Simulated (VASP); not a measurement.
# Al3GaN4 (I-42m) in VASP: single point with PBE

Aim: the single point of Al3GaN4 with PBE.

Everything below comes from runs of VASP 6.6.1. Logs are shortened: lines on timing, memory, paths and dates and some standing lists are left out, and cuts for length are marked.

### Step 1. The cell of the first run

It takes space group I-42m (No. 121, tetragonal). Conventional cell: a = 4.439 Å, b = 4.439 Å, c = 8.875 Å, α = 90.00°, β = 90.00°, γ = 90.00°. Within 2.5 Å of Al (site symmetry -4) lie 4 N at 1.91 Å. Al (site symmetry -42m) has 4 N at 1.90 Å within 2.5 Å. Within 2.6 Å of Ga (site symmetry -42m) lie 4 N at 1.97 Å. Within 2.5 Å of N (site symmetry m) lie 3 Al at 1.90 to 1.91 Å and 1 Ga at 1.97 Å.

### Step 2. Single point, PBE

File POSCAR:

```
Al3GaN4
1.0
   -2.2196201705      2.2196201705      4.4373777561
    2.2196201705     -2.2196201705      4.4373777561
    2.2196201705      2.2196201705     -4.4373777561
Al Ga N
3 1 4
Direct
    0.7500000000      0.2500000000      0.5000000000
    0.2500000000      0.7500000000      0.5000000000
    0.5000000000      0.5000000000      0.0000000000
    0.0000000000      0.0000000000      0.0000000000
    0.6150803485      0.1289345364      0.0000000000
    0.1289345364      0.6150803485      0.0000000000
    0.8710654636      0.8710654636      0.4861458120
    0.3849196515      0.3849196515      0.5138541880
```

File INCAR.step1:

```
SYSTEM = Al3GaN4
PREC = Accurate
ENCUT = 520
EDIFF = 1E-6
ISMEAR = 0
SIGMA = 0.02
LREAL = .FALSE.
LASPH = .TRUE.
NELM = 120
ALGO = Normal
ISIF = 2
LWAVE = .FALSE.
LCHARG = .TRUE.
GGA = PE
NBANDS = 31
GGA_COMPAT = .FALSE.
NEDOS = 2001
LORBIT = 11
```

File KPOINTS.step1:

```
Automatic mesh
0
G
  8 8 8
  0 0 0
```

File INCAR.step2:

```
SYSTEM = Al3GaN4
PREC = Accurate
ENCUT = 520
EDIFF = 1E-6
ISMEAR = -5
SIGMA = 0.02
LREAL = .FALSE.
LASPH = .TRUE.
NELM = 120
ALGO = Normal
ISIF = 2
LWAVE = .FALSE.
LCHARG = .FALSE.
GGA = PE
LORBIT = 10
NBANDS = 31
NEDOS = 2001
ICHARG = 11
GGA_COMPAT = .FALSE.
```

File KPOINTS.step2:

```
Automatic mesh
0
G
  12 12 12
  0 0 0
```

Potentials or basis: VASP PAW PBE potentials, release 64 (Al, Ga_d, N).

Launch:

```
cat potpaw_PBE.64/Al/POTCAR potpaw_PBE.64/Ga_d/POTCAR potpaw_PBE.64/N/POTCAR > POTCAR
cp INCAR.step1 INCAR
cp KPOINTS.step1 KPOINTS
mpirun -np 1 vasp_std > vasp.out
cp INCAR.step2 INCAR
cp KPOINTS.step2 KPOINTS
mpirun -np 1 vasp_std > vasp.out
```

OUTCAR:

```text
SYSTEM = Al3GaN4
   PREC = Accurate
   ENCUT = 520
   EDIFF = 1E-6
   ISMEAR = -5
   LREAL = .FALSE.
   LASPH = .TRUE.
   NELM = 120
   ISIF = 2
   GGA = PE
   LORBIT = 10
   ICHARG = 11

 ion  position               nearest neighbor table
   1  0.750  0.250  0.500-   7 1.91   6 1.91   5 1.91   8 1.91   3 3.14   4 3.14   3 3.14   3 3.14
                             4 3.14   4 3.14   3 3.14   4 3.14   2 3.14   2 3.14   2 3.14   2 3.14
   2  0.250  0.750  0.500-   7 1.91   5 1.91   6 1.91   8 1.91   4 3.14   3 3.14   3 3.14   3 3.14
                             4 3.14   4 3.14   4 3.14   3 3.14   1 3.14   1 3.14   1 3.14   1 3.14
   3  0.500  0.500  0.000-   8 1.90   6 1.90   5 1.90   7 1.90   2 3.14   1 3.14   1 3.14   2 3.14
                             1 3.14   2 3.14   2 3.14   1 3.14   4 3.14   4 3.14   4 3.14   4 3.14
   4  0.000  0.000  0.000-   5 1.97   6 1.97   8 1.97   7 1.97   2 3.14   2 3.14   1 3.14   1 3.14
                             2 3.14   1 3.14   1 3.14   2 3.14   3 3.14   3 3.14   3 3.14   3 3.14
   5  0.615  0.129  0.000-   3 1.90   1 1.91   2 1.91   4 1.97
   6  0.129  0.615  0.000-   3 1.90   2 1.91   1 1.91   4 1.97
   7  0.871  0.871  0.486-   3 1.90   2 1.91   1 1.91   4 1.97
   8  0.385  0.385  0.514-   3 1.90   2 1.91   1 1.91   4 1.97

  LATTYP: Found a body centered tetragonal cell.
 ALAT       =     4.4392403410
 C/A-ratio  =     1.9991608542

  Lattice vectors:

 A1 = (  -2.2196201705,   2.2196201705,   4.4373777561)
 A2 = (   2.2196201705,  -2.2196201705,   4.4373777561)
 A3 = (   2.2196201705,   2.2196201705,  -4.4373777561)

Analysis of symmetry for initial positions (statically):
=====================================================================
 Subroutine PRICEL returns:
 Original cell was already a primitive cell.

 Routine SETGRP: Setting up the symmetry group for a
 body centered tetragonal supercell.

 Subroutine GETGRP returns: Found  8 space group operations
 (whereof  8 operations were pure point group operations)
 out of a pool of 16 trial point group operations.

The static configuration has the point symmetry D_2d.

Analysis of symmetry for dynamics (positions and initial velocities):
=====================================================================
 Subroutine PRICEL returns:
 Original cell was already a primitive cell.

 Routine SETGRP: Setting up the symmetry group for a
 body centered tetragonal supercell.

 Subroutine GETGRP returns: Found  8 space group operations
 (whereof  8 operations were pure point group operations)
 out of a pool of 16 trial point group operations.

The dynamic configuration has the point symmetry D_2d.

 Subroutine INISYM returns: Found  8 space group operations
 (whereof  8 operations are pure point group operations),
 and found     1 'primitive' translations

----------------------------------------------------------------------------------------

                                     Primitive cell

  volume of cell :      87.4468

  direct lattice vectors                    reciprocal lattice vectors
    -2.219620170  2.219620170  4.437377756     0.000000000  0.225263767  0.112679160
     2.219620170 -2.219620170  4.437377756     0.225263767  0.000000000  0.112679160
     2.219620170  2.219620170 -4.437377756     0.225263767  0.225263767  0.000000000

  length of vectors
     5.435416153  5.435416153  5.435416153     0.251873694  0.251873694  0.318571074

  position of ions in fractional coordinates (direct lattice)
     0.750000000  0.250000000  0.500000000
     0.250000000  0.750000000  0.500000000
     0.500000000  0.500000000  0.000000000
     0.000000000  0.000000000  0.000000000
     0.615080349  0.128934536  0.000000000
     0.128934536  0.615080349  0.000000000
     0.871065464  0.871065464  0.486145812
     0.384919651  0.384919651  0.513854188

  ion indices of the primitive-cell ions
   primitive index   ion index
                 1           1
                 2           2
                 3           3
                 4           4
                 5           5
                 6           6
                 7           7
                 8           8

----------------------------------------------------------------------------------------

 KPOINTS: Automatic mesh

Automatic generation of k-mesh.
 Grid dimensions read from file:
 generate k-points for:   12   12   12

 Generating k-lattice:

  Cartesian coordinates                     Fractional coordinates (reciprocal lattice)
     0.000000000  0.018771981  0.009389930     0.083333333  0.000000000  0.000000000
     0.018771981  0.000000000  0.009389930     0.000000000  0.083333333  0.000000000
     0.018771981  0.018771981  0.000000000     0.000000000  0.000000000  0.083333333

  Length of vectors
     0.020989474  0.020989474  0.026547589

  Shift w.r.t. Gamma in fractional coordinates (k-lattice)
     0.000000000  0.000000000  0.000000000

 TETIRR: Found   2206 inequivalent tetrahedra from    10368

 Subroutine IBZKPT returns following result:
 ===========================================

 Found    163 irreducible k-points:

 Following reciprocal coordinates:
            Coordinates               Weight
  0.000000  0.000000  0.000000      1.000000
  0.083333  0.000000  0.000000      8.000000
  0.166667  0.000000  0.000000      8.000000
  0.250000  0.000000  0.000000      8.000000
  0.333333  0.000000  0.000000      8.000000
  0.416667 -0.000000  0.000000      8.000000
[... 16 lines left out ...]
  0.500000  0.166667  0.000000     16.000000
 -0.416667  0.166667 -0.000000     16.000000
 [... further k-points ...]
   k-points           NKPTS =    163   k-points in BZ     NKDIM =    163   number of bands    NBANDS=     31
   number of dos      NEDOS =   2001   number of ions     NIONS =      8
   total plane-waves  NPLWV =  64000
   dimension x,y,z NGX =    40 NGY =   40 NGZ =   40
   dimension x,y,z NGXF=    80 NGYF=   80 NGZF=   80
   ions per type =               3   1   4
   NGX,Y,Z   is equivalent  to a cutoff of  12.23, 12.23, 12.23 a.u.
   NGXF,Y,Z  is equivalent  to a cutoff of  24.47, 24.47, 24.47 a.u.
 SYSTEM =  Al3GaN4
   PREC   = accura    normal or accurate (medium, high low for compatibility)
   ISTART =      0    job   : 0-new  1-cont  2-samecut
   ICHARG =     11    charge: 1-file 2-atom 10-const
   ISPIN  =      1    spin polarized calculation?
   LNONCOLLINEAR =      F non collinear calculations
   LSORBIT =      F    spin-orbit coupling
   LASPH  =      T    aspherical Exc in radial PAW
   ENCUT  =  520.0 eV  38.22 Ry    6.18 a.u.  10.11 10.11 10.11*2*pi/ulx,y,z
   NELM   =    120;   NELMIN=  2; NELMDL=  0     # of ELM steps
   EDIFF  = 0.1E-05   stopping-criterion for ELM
   LREAL  =      F    real-space projection
[... 7 lines left out ...]
   TEBEG  =    0.0;   TEEND  =   0.0 temperature during run
   PSTRESS=    0.0 pullay stress
   NELECT =      42.0000    total number of electrons
   NUPDOWN=      -1.0000    fix difference up-down
   EMIN   =  10.00;   EMAX   =-10.00  energy-range for DOS
   EFERMI =   0.00;   METHOD = LEGACY
   ISMEAR =    -5;   SIGMA  =   0.02  broadening in eV -4-tet -1-fermi 0-gaus
   EFERMI_NEDOS =   21; number of points for ismear=-14 and -15
   IALGO  =     38    algorithm
   IMIX   =      4    mixing-type and parameters
     AMIX     =   0.40;   BMIX     =  1.00
     AMIX_MAG =   1.60;   BMIX_MAG =  1.00
  volume/ion in A,a.u.               =      10.93        73.76
  Fermi-wavevector in a.u.,A,eV,Ry     =   1.282065  2.422751 22.363767  1.643690
  Thomas-Fermi vector in A             =   2.414398
   LORBIT       =     10    0 simple, 1 ext, 2 COOP (PROOUT), +10 PAW based schemes
   GGA     = PE    functional components
   LHFCALC =     F    Hartree Fock is set to
   AEXX    =    0.0000 exact exchange contribution
   IVDW    =     0    specifies the selected vdW correction
   LEPSILON=     F    determine dielectric tensor
   LRPA    =     F    only Hartree local field effects (RPA)
 non-spin polarized calculation
 Fermi weights with tetrahedron method with Bloechl corrections
  energy-cutoff  :      520.00
  volume of cell :       87.45
 maximum number of plane-waves:      2405

 number of electron      41.9999995 magnetization

 Free energy of the ion-electron system (eV)
  ---------------------------------------------------
  ext. energy  EPLUGINS =         0.00000000
  ---------------------------------------------------
  free energy    TOTEN  =       -56.69340246 eV

  energy without entropy =      -56.69340246  energy(sigma->0) =      -56.69340246

 E-fermi :   5.5358     XC(G=0): -11.0240

 val. band max:        5.5295109609   @ k =   0.0000   0.0000   0.0000
 cond. band min:       8.8381356966   @ k =   0.0000   0.0000   0.0000
 fundamental gap:      3.3086247358
 Fermi energy:         5.5358022661

 k-point     1 :       0.0000    0.0000    0.0000
  band No.  band energies     occupation
      1      -9.5200      2.00000
      2      -7.9277      2.00000
      3      -7.9277      2.00000
      4      -7.9048      2.00000
      5      -7.1974      2.00000
      6      -7.1931      2.00000
[... 23 lines left out ...]
     30      16.8210      0.00000
     31      16.8866      0.00000

 k-point     2 :       0.0833    0.0000    0.0000
  band No.  band energies     occupation
      1      -9.4812      2.00000
      2      -7.9386      2.00000
      3      -7.9276      2.00000
      4      -7.9077      2.00000
      5      -7.1967      2.00000
      6      -7.1925      2.00000
[... 740 lines left out ...]
 k-point    24 :      -0.4167    0.1667   -0.0000
  band No.  band energies     occupation
      1      -8.7077      2.00000
      2      -8.1917      2.00000
      3      -8.0090      2.00000
      4      -7.8582      2.00000
      5      -7.1875      2.00000
      6      -7.1742      2.00000
[... 23 lines left out ...]
     30      16.3286      0.00000
     31      16.6308      0.00000

 [... further k-points ...]

------------------------ aborting loop because EDIFF is reached ----------------------------------------

  FORCE on cell =-STRESS in cart. coord.  units (eV):
  Direction    XX          YY          ZZ          XY          YZ          ZX
  --------------------------------------------------------------------------------------
  -------------------------------------------------------------------------------------
  Total       -0.2016336     -0.2016336     -0.2013730      0.0000000      0.0000000      0.0000000
  in kB       -3.6942793     -3.6942793     -3.6895049      0.0000000      0.0000000      0.0000000
  external PRESSURE =      -3.6926878 kB  Pullay stress =       0.0000000 kB

 VOLUME and BASIS-vectors are now :
 -----------------------------------------------------------------------------
  energy-cutoff  :      520.00
  volume of cell :       87.45
      direct lattice vectors                 reciprocal lattice vectors
    -2.219620170  2.219620170  4.437377756     0.000000000  0.225263767  0.112679160
     2.219620170 -2.219620170  4.437377756     0.225263767  0.000000000  0.112679160
     2.219620170  2.219620170 -4.437377756     0.225263767  0.225263767  0.000000000

 POSITION                                       TOTAL-FORCE (eV/Angst)
 -----------------------------------------------------------------------------------
      0.00000      2.21962      2.21869        -0.000000     -0.000000     -0.000000
      2.21962      0.00000      2.21869        -0.000000     -0.000000     -0.000000
      0.00000      0.00000      4.43738         0.000000      0.000000     -0.000000
      0.00000      0.00000      0.00000         0.000000     -0.000000     -0.000000
     -1.07906      1.07906      3.30148         0.010089     -0.010089     -0.009629
      1.07906     -1.07906      3.30148        -0.010089      0.010089     -0.009629
      1.07906      1.07906      5.57328        -0.010089     -0.010089      0.009629
      1.14056      1.14056      1.13590         0.010089      0.010089      0.009629
 -----------------------------------------------------------------------------------
    total drift:                                0.000715      0.000715     -0.000726

  FREE ENERGIE OF THE ION-ELECTRON SYSTEM (eV)
  ---------------------------------------------------
  free  energy   TOTEN  =       -56.6934024634 eV

  energy  without entropy=      -56.6934024634  energy(sigma->0) =      -56.69340246

 total charge

# of ion       s       p       d       tot
------------------------------------------
    1        0.368   0.431   0.000   0.799
    2        0.368   0.431   0.000   0.799
    3        0.369   0.435   0.000   0.804
    4        0.780   0.876  10.161  11.817
    5        1.223   2.589   0.000   3.812
    6        1.223   2.589   0.000   3.812
    7        1.223   2.589   0.000   3.812
    8        1.223   2.589   0.000   3.812
--------------------------------------------------
tot          6.776  12.531  10.161  29.468
```

Run time: 12 min. Hardware: 1 thread of Oxide Virtual Turin-like, shared host; peak memory 0.47 GiB.

What came out:

```yaml
Valence_electrons_inside_the_program's_atomic_spheres: Al 0.80; Ga 11.82; N 3.81
```
